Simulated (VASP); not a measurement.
Write the native input for VASP 6.6.1 that does the following.

* Task: single point
* Functional: RPBE
* Potentials or basis: VASP PAW PBE potentials, release 64 (Cu_sv_GW, O_h)
* Cutoff: 1340 eV
* k mesh: 10 × 10 × 5
* Occupations: fermi-dirac, width 0.05 eV
* Spin: no spin polarisation
* Dipole correction: no
* Further INCAR settings: ALGO = Normal; EDIFF = 1e-06; NBANDS = 33

The structure of CuO lies in POSCAR:

```
CuO
1.0
    2.3906352041     -1.7470046099      0.0000000000
    2.3906352041      1.7470046099      0.0000000000
   -0.8774322550      0.0000000000      5.1586662202
Cu O
2 2
Direct
    0.4968000000      0.0032000000      0.5000000000
    0.0032000000      0.4968000000      0.0000000000
    0.4056000000      0.5714000000      0.7537000000
    0.5714000000      0.4056000000      0.2537000000
```

One way to write it, as run:

INCAR

```
SYSTEM = CuO
ALGO     = Normal         ! electronic algorithm
EDIFF    = 1E-6           ! SCF threshold, eV
ENCUT    = 1340           ! plane-wave cutoff, eV
GGA      = RP             ! functional
GGA_COMPAT= .FALSE.      
ISIF     = 2              ! what is computed and relaxed
ISMEAR   = -1             ! smearing method
LASPH    = .TRUE.         ! aspherical terms in the spheres
LCHARG   = .FALSE.        ! write CHGCAR
LREAL    = .FALSE.        ! projectors in reciprocal space
LWAVE    = .FALSE.        ! write WAVECAR
NBANDS   = 33             ! bands
NELM     = 120            ! most SCF steps
PREC     = Accurate       ! precision mode
SIGMA    = 0.05           ! smearing width, eV
```

KPOINTS

```
k-points
0
G
  10 10 5
  0 0 0
```

Potentials or basis: VASP PAW PBE potentials, release 64 (Cu_sv_GW, O_h).

The run is started by

```bash
$ cat potpaw_PBE.64/Cu_sv_GW/POTCAR potpaw_PBE.64/O_h/POTCAR > POTCAR
$ mpirun -np 1 vasp_std > vasp.out
```

It gave:

```
Pressure               : 1.1 GPa
Largest force          : 0.686 eV/Å
Band gap on the k mesh : zero (bands 25 and 26 overlap by 0.59 eV)
```

Caveat: the PAW data sets were made with another functional, which shifts forces and pressure a little; semilocal functionals often make such compounds metallic where correlation or magnetic order opens a gap, which also shifts bond lengths.

Wall time 20 min on 1 thread of Intel(R) Xeon(R) Platinum 8488C (Sapphire Rapids), on a shared host, peak memory 0.85 GiB.
